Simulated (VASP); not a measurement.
# MgO (P4mm) in VASP: single point with PBEsol

Aim: the single point of MgO with PBEsol.

All numbers are computed with VASP 6.6.1; they aren't measurements. Logs are shortened: lines on timing, memory, paths and dates and some standing lists are left out, and cuts for length are marked.

## 1. The cell of the first run

The structure is tetragonal, space group P4mm (No. 99). The conventional cell has a = 4.215 Å, b = 4.215 Å, c = 4.215 Å, α = 90.00°, β = 90.00°, γ = 90.00°. Within 2.2 Å of Mg (site symmetry 4mm) lie 5 O at 1.58 to 2.17 Å. Mg (site symmetry 4mm) has 6 O at 2.11 Å within 2.8 Å. Mg (site symmetry 2mm) has 6 O at 2.11 Å and 2 Mg at 2.63 Å within 2.8 Å. Within 2.8 Å of O (site symmetry 2mm) lie 6 Mg at 2.11 to 2.17 Å. O (site symmetry 4mm) has 5 Mg at 1.58 to 2.11 Å within 2.2 Å. Within 2.8 Å of O (site symmetry 4mm) lie 6 Mg at 2.11 Å.

## 2. Single point, PBEsol (atom 1 (Mg) moved by +0.000 Å along [1 1 0] and -0.530 Å along [0 0 1])

Contents of INCAR:

```
SYSTEM = MgO
PREC = Accurate
ENCUT = 840
EDIFF = 1E-6
ISMEAR = 0
SIGMA = 0.05
LREAL = .False.
LASPH = .True.
NELM = 120
ALGO = Normal
ISIF = 2
LWAVE = .False.
LCHARG = .False.
GGA = PS
NBANDS = 42
GGA_COMPAT = .False.
```

Contents of KPOINTS:

```
regular mesh
0
Gamma
  6 6 6
  0 0 0
```

Contents of POSCAR:

```
MgO
1.0
    4.2149416169      0.0000000000      0.0000000000
    0.0000000000     -4.2149416169      0.0000000000
    0.0000000000      0.0000000000     -4.2149416169
Mg O
4 4
Direct
    0.0000000000      0.0000000000      0.1257431415
    0.5000000000      0.5000000000      0.0000000000
    0.5000000000      0.0000000000      0.5000000000
    0.0000000000      0.5000000000      0.5000000000
    0.5000000000      0.0000000000      0.0000000000
    0.0000000000      0.5000000000      0.0000000000
    0.0000000000      0.0000000000      0.5000000000
    0.5000000000      0.5000000000      0.5000000000
```

Potentials or basis: VASP PAW PBE potentials, release 64 (Mg_sv, O).

Launch:

```console
$ cat potpaw_PBE.64/Mg_sv/POTCAR potpaw_PBE.64/O/POTCAR > POTCAR
$ mpirun -np 1 vasp_std > vasp.out
```

OUTCAR:

```text
SYSTEM = MgO
   PREC = Accurate
   ENCUT = 840
   EDIFF = 1E-6
   ISMEAR = 0
   LREAL = .False.
   LASPH = .True.
   NELM = 120
   ISIF = 2
   GGA = PS

 ion  position               nearest neighbor table
   1  0.000  0.000  0.126-   7 1.58
   2  0.500  0.500  0.000-   5 2.11   6 2.11   8 2.11   8 2.11   5 2.11   6 2.11
   3  0.500  0.000  0.500-   5 2.11   7 2.11   8 2.11   5 2.11   8 2.11   7 2.11
   4  0.000  0.500  0.500-   6 2.11   7 2.11   8 2.11   6 2.11   7 2.11   8 2.11
   5  0.500  0.000  0.000-   2 2.11   3 2.11   3 2.11   2 2.11
   6  0.000  0.500  0.000-   2 2.11   4 2.11   4 2.11   2 2.11
   7  0.000  0.000  0.500-   1 1.58   3 2.11   4 2.11   4 2.11   3 2.11
   8  0.500  0.500  0.500-   2 2.11   3 2.11   4 2.11   2 2.11   3 2.11   4 2.11

  LATTYP: Found a simple cubic cell.
 ALAT       =     4.2149416169

  Lattice vectors:

 A1 = (   4.2149416169,   0.0000000000,   0.0000000000)
 A2 = (   0.0000000000,  -4.2149416169,   0.0000000000)
 A3 = (   0.0000000000,   0.0000000000,  -4.2149416169)

Analysis of symmetry for initial positions (statically):
=====================================================================
 Subroutine PRICEL returns:
 Original cell was already a primitive cell.

 Routine SETGRP: Setting up the symmetry group for a
 simple cubic supercell.

 Subroutine GETGRP returns: Found  8 space group operations
 (whereof  8 operations were pure point group operations)
 out of a pool of 48 trial point group operations.

The static configuration has the point symmetry C_4v.

Analysis of symmetry for dynamics (positions and initial velocities):
=====================================================================
 Subroutine PRICEL returns:
 Original cell was already a primitive cell.

 Routine SETGRP: Setting up the symmetry group for a
 simple cubic supercell.

 Subroutine GETGRP returns: Found  8 space group operations
 (whereof  8 operations were pure point group operations)
 out of a pool of 48 trial point group operations.

The dynamic configuration has the point symmetry C_4v.

 Subroutine INISYM returns: Found  8 space group operations
 (whereof  8 operations are pure point group operations),
 and found     1 'primitive' translations

----------------------------------------------------------------------------------------

                                     Primitive cell

  volume of cell :      74.8815

  direct lattice vectors                    reciprocal lattice vectors
     4.214941617  0.000000000  0.000000000     0.237251210  0.000000000  0.000000000
     0.000000000 -4.214941617  0.000000000     0.000000000 -0.237251210  0.000000000
     0.000000000  0.000000000 -4.214941617     0.000000000  0.000000000 -0.237251210

  length of vectors
     4.214941617  4.214941617  4.214941617     0.237251210  0.237251210  0.237251210

  position of ions in fractional coordinates (direct lattice)
     0.000000000  0.000000000  0.125743142
     0.500000000  0.500000000  0.000000000
     0.500000000  0.000000000  0.500000000
     0.000000000  0.500000000  0.500000000
     0.500000000  0.000000000  0.000000000
     0.000000000  0.500000000  0.000000000
     0.000000000  0.000000000  0.500000000
     0.500000000  0.500000000  0.500000000

  ion indices of the primitive-cell ions
   primitive index   ion index
                 1           1
                 2           2
                 3           3
                 4           4
                 5           5
                 6           6
                 7           7
                 8           8

----------------------------------------------------------------------------------------

 KPOINTS: regular mesh

Automatic generation of k-mesh.
 Grid dimensions read from file:
 generate k-points for:    6    6    6

 Generating k-lattice:

  Cartesian coordinates                     Fractional coordinates (reciprocal lattice)
     0.039541868  0.000000000  0.000000000     0.166666667  0.000000000  0.000000000
     0.000000000 -0.039541868  0.000000000     0.000000000  0.166666667  0.000000000
     0.000000000  0.000000000 -0.039541868     0.000000000  0.000000000  0.166666667

  Length of vectors
     0.039541868  0.039541868  0.039541868

  Shift w.r.t. Gamma in fractional coordinates (k-lattice)
     0.000000000  0.000000000  0.000000000

 Subroutine IBZKPT returns following result:
 ===========================================

 Found     40 irreducible k-points:

 Following reciprocal coordinates:
            Coordinates               Weight
  0.000000  0.000000  0.000000      1.000000
  0.166667  0.000000  0.000000      4.000000
  0.000000  0.000000  0.166667      2.000000
  0.333333  0.000000  0.000000      4.000000
  0.000000  0.000000  0.333333      2.000000
  0.500000  0.000000  0.000000      2.000000
[... 16 lines left out ...]
  0.166667  0.166667  0.166667      8.000000
  0.333333  0.166667  0.166667     16.000000
 [... further k-points ...]
   k-points           NKPTS =     40   k-points in BZ     NKDIM =     40   number of bands    NBANDS=     42
   number of dos      NEDOS =    301   number of ions     NIONS =      8
   total plane-waves  NPLWV =  64000
   dimension x,y,z NGX =    40 NGY =   40 NGZ =   40
   dimension x,y,z NGXF=    80 NGYF=   80 NGZF=   80
   ions per type =               4   4
   NGX,Y,Z   is equivalent  to a cutoff of  15.78, 15.78, 15.78 a.u.
   NGXF,Y,Z  is equivalent  to a cutoff of  31.55, 31.55, 31.55 a.u.
 SYSTEM =  MgO
   PREC   = accura    normal or accurate (medium, high low for compatibility)
   ISTART =      0    job   : 0-new  1-cont  2-samecut
   ICHARG =      2    charge: 1-file 2-atom 10-const
   ISPIN  =      1    spin polarized calculation?
   LNONCOLLINEAR =      F non collinear calculations
   LSORBIT =      F    spin-orbit coupling
   LASPH  =      T    aspherical Exc in radial PAW
   ENCUT  =  840.0 eV  61.74 Ry    7.86 a.u.   9.96  9.96  9.96*2*pi/ulx,y,z
   NELM   =    120;   NELMIN=  2; NELMDL= -5     # of ELM steps
   EDIFF  = 0.1E-05   stopping-criterion for ELM
   LREAL  =      F    real-space projection
   EDIFFG = 0.1E-04   stopping-criterion for IOM
   NSW    =      0    number of steps for IOM
   IBRION =     -1    ionic relax: 0-MD 1-quasi-New 2-CG
   NFREE  =      0    steps in history (QN), initial steepest desc. (CG)
   ISIF   =      2    stress and relaxation
   ISYM   =      2    0-nonsym 1-usesym 2-fastsym
   POTIM  = 0.5000    time-step for ionic-motion
   TEBEG  =    0.0;   TEEND  =   0.0 temperature during run
   PSTRESS=    0.0 pullay stress
   NELECT =      64.0000    total number of electrons
   NUPDOWN=      -1.0000    fix difference up-down
   EMIN   =  10.00;   EMAX   =-10.00  energy-range for DOS
   EFERMI =   0.00;   METHOD = LEGACY
   ISMEAR =     0;   SIGMA  =   0.05  broadening in eV -4-tet -1-fermi 0-gaus
   EFERMI_NEDOS =   21; number of points for ismear=-14 and -15
   IALGO  =     38    algorithm
   IMIX   =      4    mixing-type and parameters
     AMIX     =   0.40;   BMIX     =  1.00
     AMIX_MAG =   1.60;   BMIX_MAG =  1.00
  volume/ion in A,a.u.               =       9.36        63.17
  Fermi-wavevector in a.u.,A,eV,Ry     =   1.553614  2.935906 32.840626  2.413718
  Thomas-Fermi vector in A             =   2.657820
   LORBIT       =      0    0 simple, 1 ext, 2 COOP (PROOUT), +10 PAW based schemes
   GGA     = PS    functional components
   LHFCALC =     F    Hartree Fock is set to
   AEXX    =    0.0000 exact exchange contribution
   IVDW    =     0    specifies the selected vdW correction
   LEPSILON=     F    determine dielectric tensor
   LRPA    =     F    only Hartree local field effects (RPA)
 non-spin polarized calculation
 Gauss-broadening in eV      SIGMA  =   0.05
  energy-cutoff  :      840.00
  volume of cell :       74.88
 maximum number of plane-waves:      4224
 NGX is ok and might be reduce to    40

 number of electron      63.9999915 magnetization

 Free energy of the ion-electron system (eV)
  ---------------------------------------------------
  ext. energy  EPLUGINS =         0.00000000
  ---------------------------------------------------
  free energy    TOTEN  =       -47.62389304 eV

  energy without entropy =      -47.62389304  energy(sigma->0) =      -47.62389304

 E-fermi :   3.1384     XC(G=0): -11.5614

 val. band max:        2.7401278082   @ k =   0.0000   0.0000   0.0000
 cond. band min:       7.2611332808   @ k =   0.0000   0.0000   0.0000
 fundamental gap:      4.5210054725
 Fermi energy:         3.1383941153

 k-point     1 :       0.0000    0.0000    0.0000
  band No.  band energies     occupation
      1     -69.2984      2.00000
      2     -69.2920      2.00000
      3     -68.9933      2.00000
      4     -68.8480      2.00000
      5     -36.2920      2.00000
      6     -36.2920      2.00000
[... 34 lines left out ...]
     41      15.7480      0.00000
     42      15.7480      0.00000

 k-point     2 :       0.1667    0.0000    0.0000
  band No.  band energies     occupation
      1     -69.2978      2.00000
      2     -69.2925      2.00000
      3     -68.9932      2.00000
      4     -68.8480      2.00000
      5     -36.2911      2.00000
      6     -36.2898      2.00000
[... 34 lines left out ...]
     41      15.5992      0.00000
     42      15.7836      0.00000

 k-point     3 :       0.0000    0.0000    0.1667
  band No.  band energies     occupation
      1     -69.2982      2.00000
      2     -69.2921      2.00000
      3     -68.9932      2.00000
      4     -68.8480      2.00000
      5     -36.2917      2.00000
      6     -36.2917      2.00000
[... 34 lines left out ...]
     41      15.6193      0.00000
     42      15.6481      0.00000

 k-point     4 :       0.3333    0.0000    0.0000
  band No.  band energies     occupation
      1     -69.2967      2.00000
      2     -69.2936      2.00000
      3     -68.9932      2.00000
      4     -68.8481      2.00000
      5     -36.2889      2.00000
      6     -36.2847      2.00000
[... 844 lines left out ...]
     41      15.5618      0.00000
     42      16.4415      0.00000

 k-point    23 :       0.1667    0.1667    0.1667
  band No.  band energies     occupation
      1     -69.2974      2.00000
      2     -69.2928      2.00000
      3     -68.9932      2.00000
      4     -68.8481      2.00000
      5     -36.2975      2.00000
      6     -36.2809      2.00000
[... 34 lines left out ...]
     41      15.5914      0.00000
     42      15.6248      0.00000

 k-point    24 :       0.3333    0.1667    0.1667
  band No.  band energies     occupation
      1     -69.2965      2.00000
      2     -69.2938      2.00000
      3     -68.9932      2.00000
      4     -68.8482      2.00000
      5     -36.3014      2.00000
      6     -36.2720      2.00000
[... 34 lines left out ...]
     41      15.3374      0.00000
     42      15.4397      0.00000

 [... further k-points ...]

------------------------ aborting loop because EDIFF is reached ----------------------------------------

  FORCE on cell =-STRESS in cart. coord.  units (eV):
  Direction    XX          YY          ZZ          XY          YZ          ZX
  --------------------------------------------------------------------------------------
  -------------------------------------------------------------------------------------
  Total        0.5135158      0.5135158     15.2321158      0.0000000      0.0000000      0.0000000
  in kB       10.9872685     10.9872685    325.9088286      0.0000000      0.0000000      0.0000000
  external PRESSURE =     115.9611219 kB  Pullay stress =       0.0000000 kB

 VOLUME and BASIS-vectors are now :
 -----------------------------------------------------------------------------
  energy-cutoff  :      840.00
  volume of cell :       74.88
      direct lattice vectors                 reciprocal lattice vectors
     4.214941617  0.000000000  0.000000000     0.237251210  0.000000000  0.000000000
     0.000000000 -4.214941617  0.000000000     0.000000000 -0.237251210  0.000000000
     0.000000000  0.000000000 -4.214941617     0.000000000  0.000000000 -0.237251210

 POSITION                                       TOTAL-FORCE (eV/Angst)
 -----------------------------------------------------------------------------------
      0.00000      0.00000     -0.53000         0.000000      0.000000     12.838114
      2.10747     -2.10747      0.00000         0.000000      0.000000      0.342534
      2.10747      0.00000     -2.10747         0.000000     -0.000000     -1.378621
      0.00000     -2.10747     -2.10747        -0.000000     -0.000000     -1.378621
      2.10747      0.00000      0.00000        -0.000000     -0.000000     -0.862431
      0.00000     -2.10747      0.00000         0.000000     -0.000000     -0.862431
      0.00000      0.00000     -2.10747         0.000000     -0.000000     -8.835952
      2.10747     -2.10747     -2.10747         0.000000     -0.000000      0.137408
 -----------------------------------------------------------------------------------
    total drift:                               -0.000000     -0.000000     -0.000940

  FREE ENERGIE OF THE ION-ELECTRON SYSTEM (eV)
  ---------------------------------------------------
  free  energy   TOTEN  =       -47.6238930373 eV

  energy  without entropy=      -47.6238930373  energy(sigma->0) =      -47.62389304
```

Run time: 3 min. Hardware: 1 thread of AMD EPYC 7R43 (Zen 3), shared host; peak memory 0.31 GiB.

Results:

```
Free energy            : -47.6239 eV
Pressure               : 11.6 GPa
Largest force          : 12.838 eV/Å
Band gap on the k mesh : 4.52 eV
```

Forces on the atoms (eV/Å):
```
Mg   0.000  0.000 12.838
Mg   0.000  0.000  0.343
Mg   0.000  0.000 -1.379
Mg   0.000  0.000 -1.379
O    0.000  0.000 -0.862
O    0.000  0.000 -0.862
O    0.000  0.000 -8.836
O    0.000  0.000  0.137
```

Caveat: the cell differs from its parent crystal (atom 1 (Mg) moved by +0.000 Å along [1 1 0] and -0.530 Å along [0 0 1]); the stress differs along the axes, from 1 to 33 GPa; the PAW data sets were made with another functional, which shifts forces and pressure a little.
